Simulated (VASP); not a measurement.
**La2Nb3: single point with PBE**

La2Nb3:

```
CELL_PARAMETERS angstrom
5.15865 0.00000 0.00000
-2.57933 4.46752 0.00000
0.00000 0.00000 5.65220
ATOMIC_POSITIONS crystal
La 0.33333 0.66667 0.00000
La 0.66667 0.33333 0.00000
Nb 0.33333 0.66667 0.50000
Nb 0.66667 0.33333 0.50000
Nb 0.00000 0.00000 0.00000
```

The cell was generated, and may not be a known phase.

| Property | Result |
| --- | --- |
| Program | VASP 6.6.1 |
| Task | single point |
| Functional | PBE |
| Potentials or basis | VASP PAW PBE potentials, release 64 (La, Nb_sv) |
| Cutoff | 500 eV |
| k mesh | 4 × 4 × 3 |
| Occupations | gaussian, width 0.2 eV |
| Spin | no spin polarisation |

The pressure is -0.2 GPa and the band gap on the k mesh is zero (an odd number of electrons rules out a gap without spin polarisation).

Stress tensor (GPa, compression positive):
```
-0.32  0.00  0.00
 0.00 -0.32  0.00
 0.00  0.00  0.17
```

Levels at points of the mesh, in eV from the Fermi level:
```tsv
k point	band 29	band 30	band 31	band 32	band 33	band 34
(0.00, 0.00, 0.00)	0.10	0.10	0.33	0.33	0.89	0.89
(0.50, 0.00, 0.00)	-0.72	-0.53	-0.43	0.28	0.61	0.92
```

It took 2.6 min on 1 thread of Intel(R) Xeon(R) Processor (Emerald Rapids), on a shared host, peak memory 0.25 GiB.

Caveat: the k points lie up to 0.37 Å⁻¹ apart, too coarse for converged energies and pressures of a metal; spin-orbit coupling is left out, which moves the levels of the heavy elements.
